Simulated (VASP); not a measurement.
Write the native input for VASP 6.6.1 that does the following.

```yaml
Task: single point
Functional: PBE
Dispersion: D3(BJ)
Potentials_or_basis: VASP PAW PBE potentials, release 64 (S, Mo_sv)
Cutoff: 400 eV
k_mesh: 12 × 12 × 1
Occupations: gaussian, width 0.1 eV
Spin: no spin polarisation
Dipole_correction: yes
Further_INCAR_settings: ALGO = Normal; EDIFF = 1e-06; NBANDS = 35; NELMDL = -8
```

The structure of MoS2 lies in POSCAR:

```
MoS2
1.0
    3.1346592610      0.0000000000      0.0000000000
   -1.5673296305      2.7146945522      0.0000000000
    0.0000000000      0.0000000000     23.9375766573
S Mo
4 2
Direct
    0.0000000000      0.0000000000      0.1879889541
    0.3333333333      0.6666666667      0.3224548767
    0.3333333333      0.6666666667      0.4954047145
    0.0000000000      0.0000000000      0.6298706370
    0.6666666667      0.3333333333      0.2552219154
   -0.3333333333      0.3333333333      0.5626376757
```

One way to write it, as run:

INCAR

```
PREC = Accurate
ENCUT = 400
EDIFF = 1E-6
ISMEAR = 0
SIGMA = 0.1
LREAL = F
LASPH = T
NELM = 120
ALGO = Normal
ISIF = 2
LWAVE = F
LCHARG = T
LDIPOL = T
IDIPOL = 3
DIPOL = 0.5 0.5 0.409
GGA = PE
IVDW = 12
LELF = T
LVHAR = T
LVACPOTAV = T
NBANDS = 35
GGA_COMPAT = F
NELMDL = -8
```

KPOINTS

```
Automatic mesh
0
Gamma
  12 12 1
```

Potentials or basis: VASP PAW PBE potentials, release 64 (S, Mo_sv).

Run with:

```sh
$ cat potpaw_PBE.64/S/POTCAR potpaw_PBE.64/Mo_sv/POTCAR > POTCAR
$ mpirun -np 1 vasp_std > vasp.out
```

Results of the run:

* Largest force: 0.048 eV/Å
* Band gap on the k mesh: zero (bands 26 and 27 overlap by 0.44 eV)
* Dispersion energy per atom: -0.345 eV

It took 3.6 min on 1 thread of Intel Xeon 8481C, with other jobs on the host, peak memory 0.28 GiB.
